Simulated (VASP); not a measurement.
## Fe2Ge: single point with PBEsol

Fe2Ge:

```
Ge Fe
1.0
     4.07864    0.00000    0.00000
    -2.03932    3.53220    0.00000
     0.00000    0.00000    2.57285
Ge Fe
1 2
Direct
  0.00000 0.00000 0.00000
  0.33333 0.66667 0.50000
  0.66667 0.33333 0.50000
```

| Item | Value |
| --- | --- |
| Program | VASP 6.6.1 |
| Task | single point |
| Functional | PBEsol |
| Potentials or basis | VASP PAW PBE potentials, release 64 (Ge_d, Fe) |
| Cutoff | 520 eV |
| k mesh | 7 × 7 × 10 |
| Occupations | fermi-dirac, width 0.05 eV |
| Spin | collinear spin, ferromagnetic start |
| Starting moments | [0.0, 3.0, 3.0] μB |

```yaml
Pressure: -0.5 GPa
Net_moment: 4.52 μB per cell
Site_moments: Ge -0.01; Fe +2.23 μB
Valence_electrons_inside_the_program's_atomic_spheres: Ge 12.42; Fe 7.31
```

Stress tensor (GPa, compression positive):
```
-1.35  0.00  0.00
 0.00 -1.35  0.00
 0.00  0.00  1.27
```

Levels at points of the mesh, in eV from the Fermi level:
Spin up:
```
           k point  band 13  band 14  band 15  band 16  band 17  band 18  band 19  band 20  band 21  band 22
(0.00, 0.00, 0.00)    -2.17    -2.17    -1.26    -1.26     0.55     2.35     2.35     2.98     2.98     7.68
(0.00, 0.00, 0.50)    -2.65    -2.31    -2.31    -0.39    -0.06     3.92     3.92     5.12     6.60     8.06
```
Spin down:
| k point | band 11 | band 12 | band 13 | band 14 | band 15 | band 16 |
| --- | --- | --- | --- | --- | --- | --- |
| (0.00, 0.00, 0.00) | -1.32 | -1.32 | 0.34 | 0.34 | 1.08 | 1.41 |
| (0.00, 0.00, 0.50) | -1.33 | -1.03 | -1.03 | -0.47 | -0.47 | 1.16 |

Run time: 3.2 min on 1 thread of Intel Xeon 8259CL, with other jobs on the host, peak memory 0.21 GiB.

Caveat: the PAW data sets were made with another functional, which shifts forces and pressure a little.
